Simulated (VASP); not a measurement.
Runs of VASP 6.6.1 on Yb. The structure is that of space group Fm-3m (No. 225), or close to it. The cells are those of the table. 

```csv
task,level,cell,gap on the mesh (eV),pressure (GPa),relaxed volume (Å³/atom)
single point,LDA,"a = 3.480 Å, angles 60.0°, 1 atom",none,0.2,-
relaxation of cell and atoms,RPBE,"relaxed from a = 3.879 Å, angles 60.0°, 1 atom",-,0.0,(a)
single point,RPBE,"a = 3.798 Å, angles 60.0°, 1 atom",-,0.4,-
relaxation of cell and atoms,LDA,"relaxed from a = 3.879 Å, angles 60.0°, 1 atom",none,0.0,29.21
```

Alike in all rows: potentials or basis VASP PAW PBE potentials, release 64 (Yb); no spin polarisation; k mesh 8 × 8 × 8; cutoff (eV) 600; smearing gaussian 0.15 eV.

Q: Estimate the missing entries.

A: (a) 38.33.

Caveats: the PAW data sets were made with another functional, which shifts forces and pressure a little; spin-orbit coupling is left out, which moves the levels of the heavy elements; the volume moved by over 15 % at a fixed basis, so the end points are rough (at least some runs).

A k mesh can miss the band edges, and the runs leave out spin-orbit coupling on Yb.

A gap of «none» marks levels without a gap at the run's occupations.

Wall time of the runs: LDA single point, 39 s; RPBE single point, 64 s; LDA cell relaxation, 2.5 min; RPBE cell relaxation, 8.7 min. They ran on one MPI rank of Intel Xeon (Emerald Rapids) or Intel Xeon 8481C. Launch command: `mpirun -np 1 vasp_std > vasp.out`. This isn't a like-for-like benchmark. The hosts were shared with other jobs.
